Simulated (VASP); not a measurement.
# AlGa3As4 (P-43m) in VASP: single point with r2SCAN

Aim: the single point of AlGa3As4 with r2SCAN.

Everything below comes from runs of VASP 6.6.1. Logs are shortened: lines on timing, memory, paths and dates and some standing lists are left out, and cuts for length are marked.

**1. The cell of the first run**

Symmetry: P-43m, No. 215, cubic system. The conventional cell has a = 5.781 Å, b = 5.781 Å, c = 5.781 Å, α = 90.00°, β = 90.00°, γ = 90.00°. Al (site symmetry -43m) has 4 As at 2.50 Å within 3.3 Å. As (site symmetry 3m) has 1 Al at 2.50 Å and 3 Ga at 2.50 Å within 3.3 Å. Ga (site symmetry -42m) has 4 As at 2.50 Å within 3.3 Å.

**2. Single point, r2SCAN (24.15 Å³/atom)**

POSCAR

```
AlGa3As4
1.0
    5.7812392743      0.0000000000      0.0000000000
    0.0000000000      5.7812392743      0.0000000000
    0.0000000000      0.0000000000      5.7812392743
Al As Ga
1 4 3
Direct
    0.0000000000      0.0000000000      0.0000000000
    0.2497401044      0.2497401044      0.2497401044
    0.7502598956      0.7502598956      0.2497401044
    0.7502598956      0.2497401044      0.7502598956
    0.2497401044      0.7502598956      0.7502598956
    0.5000000000      0.5000000000      0.0000000000
    0.5000000000      0.0000000000      0.5000000000
    0.0000000000      0.5000000000      0.5000000000
```

INCAR.step1

```
PREC     = Accurate       # precision mode
ENCUT    = 520            # plane-wave cutoff, eV
ISMEAR   = 0              # smearing method
SIGMA    = 0.01           # smearing width, eV
LREAL    = False          # projectors in reciprocal space
LASPH    = True           # aspherical terms in the spheres
NELM     = 80             # most SCF steps
NBANDS   = 41             # bands
GGA      = PE             # functional
ALGO     = Normal         # electronic algorithm
EDIFF    = 1E-4           # SCF threshold, eV
LWAVE    = True           # write WAVECAR
LCHARG   = False          # write CHGCAR
```

INCAR.step2

```
PREC     = Accurate       # precision mode
ENCUT    = 520            # plane-wave cutoff, eV
EDIFF    = 1E-7           # SCF threshold, eV
ISMEAR   = 0              # smearing method
SIGMA    = 0.01           # smearing width, eV
LREAL    = False          # projectors in reciprocal space
LASPH    = True           # aspherical terms in the spheres
NELM     = 80             # most SCF steps
ALGO     = Normal         # electronic algorithm
ISIF     = 2              # what is computed and relaxed
LWAVE    = False          # write WAVECAR
LCHARG   = False          # write CHGCAR
METAGGA  = R2SCAN         # meta-GGA
LMIXTAU  = True         
NBANDS   = 41             # bands
ISTART   = 1
```

KPOINTS

```
Automatic mesh
0
Gamma
  4 4 4
```

Potentials or basis: VASP PAW PBE potentials, release 64 (Al, As, Ga_d).

Command:

```
$ cat potpaw_PBE.64/Al/POTCAR potpaw_PBE.64/As/POTCAR potpaw_PBE.64/Ga_d/POTCAR > POTCAR
$ cp INCAR.step1 INCAR
$ mpirun -np 1 vasp_std > vasp.out
$ cp INCAR.step2 INCAR
$ mpirun -np 1 vasp_std > vasp.out
```

OUTCAR:

```text
PREC = Accurate
   ENCUT = 520
   EDIFF = 1E-7
   ISMEAR = 0
   LREAL = False
   LASPH = True
   NELM = 80
   ISIF = 2
   METAGGA = R2SCAN
   ISTART = 1

 ion  position               nearest neighbor table
   1  0.000  0.000  0.000-   2 2.50   3 2.50   4 2.50   5 2.50
   2  0.250  0.250  0.250-   1 2.50   6 2.50   7 2.50   8 2.50
   3  0.750  0.750  0.250-   1 2.50   6 2.50   7 2.50   8 2.50
   4  0.750  0.250  0.750-   1 2.50   6 2.50   7 2.50   8 2.50
   5  0.250  0.750  0.750-   1 2.50   6 2.50   7 2.50   8 2.50
   6  0.500  0.500  0.000-   2 2.50   3 2.50   4 2.50   5 2.50
   7  0.500  0.000  0.500-   2 2.50   3 2.50   4 2.50   5 2.50
   8  0.000  0.500  0.500-   2 2.50   3 2.50   4 2.50   5 2.50

  LATTYP: Found a simple cubic cell.
 ALAT       =     5.7812392743

  Lattice vectors:

 A1 = (   5.7812392743,   0.0000000000,   0.0000000000)
 A2 = (   0.0000000000,   5.7812392743,   0.0000000000)
 A3 = (   0.0000000000,   0.0000000000,   5.7812392743)

Analysis of symmetry for initial positions (statically):
=====================================================================
 Subroutine PRICEL returns:
 Original cell was already a primitive cell.

 Routine SETGRP: Setting up the symmetry group for a
 simple cubic supercell.

 Subroutine GETGRP returns: Found 24 space group operations
 (whereof 24 operations were pure point group operations)
 out of a pool of 48 trial point group operations.

The static configuration has the point symmetry T_d .

Analysis of symmetry for dynamics (positions and initial velocities):
=====================================================================
 Subroutine PRICEL returns:
 Original cell was already a primitive cell.

 Routine SETGRP: Setting up the symmetry group for a
 simple cubic supercell.

 Subroutine GETGRP returns: Found 24 space group operations
 (whereof 24 operations were pure point group operations)
 out of a pool of 48 trial point group operations.

The dynamic configuration has the point symmetry T_d .

 Subroutine INISYM returns: Found 24 space group operations
 (whereof 24 operations are pure point group operations),
 and found     1 'primitive' translations

----------------------------------------------------------------------------------------

                                     Primitive cell

  volume of cell :     193.2248

  direct lattice vectors                    reciprocal lattice vectors
     5.781239274  0.000000000  0.000000000     0.172973294  0.000000000  0.000000000
     0.000000000  5.781239274  0.000000000     0.000000000  0.172973294  0.000000000
     0.000000000  0.000000000  5.781239274     0.000000000  0.000000000  0.172973294

  length of vectors
     5.781239274  5.781239274  5.781239274     0.172973294  0.172973294  0.172973294

  position of ions in fractional coordinates (direct lattice)
     0.000000000  0.000000000  0.000000000
     0.249740104  0.249740104  0.249740104
     0.750259896  0.750259896  0.249740104
     0.750259896  0.249740104  0.750259896
     0.249740104  0.750259896  0.750259896
     0.500000000  0.500000000  0.000000000
     0.500000000  0.000000000  0.500000000
     0.000000000  0.500000000  0.500000000

  ion indices of the primitive-cell ions
   primitive index   ion index
                 1           1
                 2           2
                 3           3
                 4           4
                 5           5
                 6           6
                 7           7
                 8           8

----------------------------------------------------------------------------------------

 KPOINTS: Automatic mesh

Automatic generation of k-mesh.
 Grid dimensions read from file:
 generate k-points for:    4    4    4

 Generating k-lattice:

  Cartesian coordinates                     Fractional coordinates (reciprocal lattice)
     0.043243323  0.000000000  0.000000000     0.250000000  0.000000000  0.000000000
     0.000000000  0.043243323  0.000000000     0.000000000  0.250000000  0.000000000
     0.000000000  0.000000000  0.043243323     0.000000000  0.000000000  0.250000000

  Length of vectors
     0.043243323  0.043243323  0.043243323

  Shift w.r.t. Gamma in fractional coordinates (k-lattice)
     0.000000000  0.000000000  0.000000000

 Subroutine IBZKPT returns following result:
 ===========================================

 Found     10 irreducible k-points:

 Following reciprocal coordinates:
            Coordinates               Weight
  0.000000  0.000000  0.000000      1.000000
  0.250000  0.000000  0.000000      6.000000
  0.500000  0.000000  0.000000      3.000000
  0.250000  0.250000  0.000000     12.000000
  0.500000  0.250000  0.000000     12.000000
  0.500000  0.500000  0.000000      3.000000
  0.250000  0.250000  0.250000      8.000000
  0.500000  0.250000  0.250000     12.000000
  0.500000  0.500000  0.250000      6.000000
  0.500000  0.500000  0.500000      1.000000
   k-points           NKPTS =     10   k-points in BZ     NKDIM =     10   number of bands    NBANDS=     41
   number of dos      NEDOS =    301   number of ions     NIONS =      8
   total plane-waves  NPLWV = 110592
   dimension x,y,z NGX =    48 NGY =   48 NGZ =   48
   dimension x,y,z NGXF=    96 NGYF=   96 NGZF=   96
   ions per type =               1   4   3
   NGX,Y,Z   is equivalent  to a cutoff of  13.80, 13.80, 13.80 a.u.
   NGXF,Y,Z  is equivalent  to a cutoff of  27.61, 27.61, 27.61 a.u.
 SYSTEM =  unknown system
   PREC   = accura    normal or accurate (medium, high low for compatibility)
   ISTART =      1    job   : 0-new  1-cont  2-samecut
   ICHARG =      0    charge: 1-file 2-atom 10-const
   ISPIN  =      1    spin polarized calculation?
   LNONCOLLINEAR =      F non collinear calculations
   LSORBIT =      F    spin-orbit coupling
   LASPH  =      T    aspherical Exc in radial PAW
   ENCUT  =  520.0 eV  38.22 Ry    6.18 a.u.  10.75 10.75 10.75*2*pi/ulx,y,z
   NELM   =     80;   NELMIN=  2; NELMDL=  0     # of ELM steps
   EDIFF  = 0.1E-06   stopping-criterion for ELM
   LREAL  =      F    real-space projection
   EDIFFG = 0.1E-05   stopping-criterion for IOM
   NSW    =      0    number of steps for IOM
   IBRION =     -1    ionic relax: 0-MD 1-quasi-New 2-CG
   NFREE  =      0    steps in history (QN), initial steepest desc. (CG)
   ISIF   =      2    stress and relaxation
   ISYM   =      2    0-nonsym 1-usesym 2-fastsym
   POTIM  = 0.5000    time-step for ionic-motion
   TEBEG  =    0.0;   TEEND  =   0.0 temperature during run
   PSTRESS=    0.0 pullay stress
   NELECT =      62.0000    total number of electrons
   NUPDOWN=      -1.0000    fix difference up-down
   EMIN   =  10.00;   EMAX   =-10.00  energy-range for DOS
   EFERMI =   0.00;   METHOD = LEGACY
   ISMEAR =     0;   SIGMA  =   0.01  broadening in eV -4-tet -1-fermi 0-gaus
   EFERMI_NEDOS =   21; number of points for ismear=-14 and -15
   IALGO  =     38    algorithm
   IMIX   =      4    mixing-type and parameters
     AMIX     =   0.40;   BMIX     =  1.00
     AMIX_MAG =   1.60;   BMIX_MAG =  1.00
  volume/ion in A,a.u.               =      24.15       162.99
  Fermi-wavevector in a.u.,A,eV,Ry     =   1.120773  2.117954 17.090725  1.256133
  Thomas-Fermi vector in A             =   2.257422
   LORBIT       =      0    0 simple, 1 ext, 2 COOP (PROOUT), +10 PAW based schemes
   METAGGA = R2SCAN    functional components
   LHFCALC =     F    Hartree Fock is set to
   AEXX    =    0.0000 exact exchange contribution
   IVDW    =     0    specifies the selected vdW correction
   LEPSILON=     F    determine dielectric tensor
   LRPA    =     F    only Hartree local field effects (RPA)
 non-spin polarized calculation
 Gauss-broadening in eV      SIGMA  =   0.01
  energy-cutoff  :      520.00
  volume of cell :      193.22
 maximum number of plane-waves:      5248
 NGX is ok and might be reduce to    48
   NGX = 21   NGY = 21   NGZ = 21

 number of electron      62.0000050 magnetization

 Free energy of the ion-electron system (eV)
  ---------------------------------------------------
  ext. energy  EPLUGINS =         0.00000000
  ---------------------------------------------------
  free energy    TOTEN  =      -103.69416725 eV

  energy without entropy =     -103.69416725  energy(sigma->0) =     -103.69416725

 E-fermi :   3.1895     XC(G=0):  -9.7542

 val. band max:        3.0794821822   @ k =   0.0000   0.0000   0.0000
 cond. band min:       3.9281943770   @ k =   0.0000   0.0000   0.0000
 fundamental gap:      0.8487121948
 Fermi energy:         3.1895286806

 k-point     1 :       0.0000    0.0000    0.0000
  band No.  band energies     occupation
      1     -12.0219      2.00000
      2     -12.0219      2.00000
      3     -12.0219      2.00000
      4     -11.9422      2.00000
      5     -11.9422      2.00000
      6     -11.9422      2.00000
[... 33 lines left out ...]
     40       7.2459      0.00000
     41       7.2459      0.00000

 k-point     2 :       0.2500    0.0000    0.0000
  band No.  band energies     occupation
      1     -12.0181      2.00000
      2     -12.0181      2.00000
      3     -12.0161      2.00000
      4     -11.9522      2.00000
      5     -11.9409      2.00000
      6     -11.9409      2.00000
[... 33 lines left out ...]
     40       8.1237      0.00000
     41       8.1237      0.00000

 k-point     3 :       0.5000    0.0000    0.0000
  band No.  band energies     occupation
      1     -12.0140      2.00000
      2     -12.0140      2.00000
      3     -12.0080      2.00000
      4     -11.9642      2.00000
      5     -11.9364      2.00000
      6     -11.9364      2.00000
[... 259 lines left out ...]
      2     -11.9930      2.00000
      3     -11.9930      2.00000
      4     -11.9922      2.00000
      5     -11.9372      2.00000
      6     -11.9372      2.00000
[... 33 lines left out ...]
     40       8.2956      0.00000
     41       8.5187      0.00000

 k-point    10 :       0.5000    0.5000    0.5000
  band No.  band energies     occupation
      1     -12.0216      2.00000
      2     -11.9933      2.00000
      3     -11.9933      2.00000
      4     -11.9933      2.00000
      5     -11.9390      2.00000
      6     -11.9390      2.00000
[... 33 lines left out ...]
     40       8.1259      0.00000
     41       8.1510      0.00000

------------------------ aborting loop because EDIFF is reached ----------------------------------------

  FORCE on cell =-STRESS in cart. coord.  units (eV):
  Direction    XX          YY          ZZ          XY          YZ          ZX
  --------------------------------------------------------------------------------------
  -------------------------------------------------------------------------------------
  Total       -4.4817733     -4.4817733     -4.4817733      0.0000000     -0.0000000     -0.0000000
  in kB      -37.1618763    -37.1618763    -37.1618763      0.0000000     -0.0000000     -0.0000000
  external PRESSURE =     -37.1618763 kB  Pullay stress =       0.0000000 kB

 VOLUME and BASIS-vectors are now :
 -----------------------------------------------------------------------------
  energy-cutoff  :      520.00
  volume of cell :      193.22
      direct lattice vectors                 reciprocal lattice vectors
     5.781239274  0.000000000  0.000000000     0.172973294  0.000000000  0.000000000
     0.000000000  5.781239274  0.000000000     0.000000000  0.172973294  0.000000000
     0.000000000  0.000000000  5.781239274     0.000000000  0.000000000  0.172973294

 POSITION                                       TOTAL-FORCE (eV/Angst)
 -----------------------------------------------------------------------------------
      0.00000      0.00000      0.00000        -0.000000      0.000000     -0.000000
      1.44381      1.44381      1.44381        -0.012773     -0.012773     -0.012773
      4.33743      4.33743      1.44381         0.012773      0.012773     -0.012773
      4.33743      1.44381      4.33743         0.012773     -0.012773      0.012773
      1.44381      4.33743      4.33743        -0.012773      0.012773      0.012773
      2.89062      2.89062      0.00000        -0.000000      0.000000     -0.000000
      2.89062      0.00000      2.89062        -0.000000      0.000000     -0.000000
      0.00000      2.89062      2.89062        -0.000000     -0.000000     -0.000000
 -----------------------------------------------------------------------------------
    total drift:                                0.000000      0.000000     -0.000000

  FREE ENERGIE OF THE ION-ELECTRON SYSTEM (eV)
  ---------------------------------------------------
  free  energy   TOTEN  =      -103.6941672535 eV

  energy  without entropy=     -103.6941672535  energy(sigma->0) =     -103.69416725
```

Run time: 7.6 min. Hardware: 1 thread of Intel Xeon 8259CL, shared host; peak memory 0.4 GiB.

Results:

```
Free energy            : -103.6942 eV
Pressure               : -3.7 GPa
Largest force          : 0.022 eV/Å
Band gap on the k mesh : 0.85 eV
```

Forces in eV/Å, atoms in the order of the input:
```
Al   0.000  0.000  0.000
As  -0.013 -0.013 -0.013
As   0.013  0.013 -0.013
As   0.013 -0.013  0.013
As  -0.013  0.013  0.013
Ga   0.000  0.000  0.000
Ga   0.000  0.000  0.000
Ga   0.000  0.000  0.000
```

Levels at points of the mesh, in eV from the valence-band top:
```
           k point  band 27  band 28  band 29  band 30  band 31  band 32  band 33  band 34  band 35  band 36
(0.00, 0.00, 0.00)    -2.42    -2.42     0.00     0.00     0.00     0.85     1.89     1.89     1.89     1.89
(0.50, 0.00, 0.00)    -3.00    -1.55    -1.55    -1.45    -1.45     2.34     2.54     3.55     3.60     4.80
(0.50, 0.50, 0.00)    -3.00    -1.10    -1.09    -1.09    -1.01     2.91     3.03     3.03     3.51     5.82
(0.50, 0.50, 0.50)    -0.99    -0.99    -0.96    -0.96    -0.96     1.23     1.23     1.23     2.25     4.75
```

Caveat: the cell stands under tension; the PAW data sets were made with another functional, which shifts forces and pressure a little. A k mesh can miss the band edges.
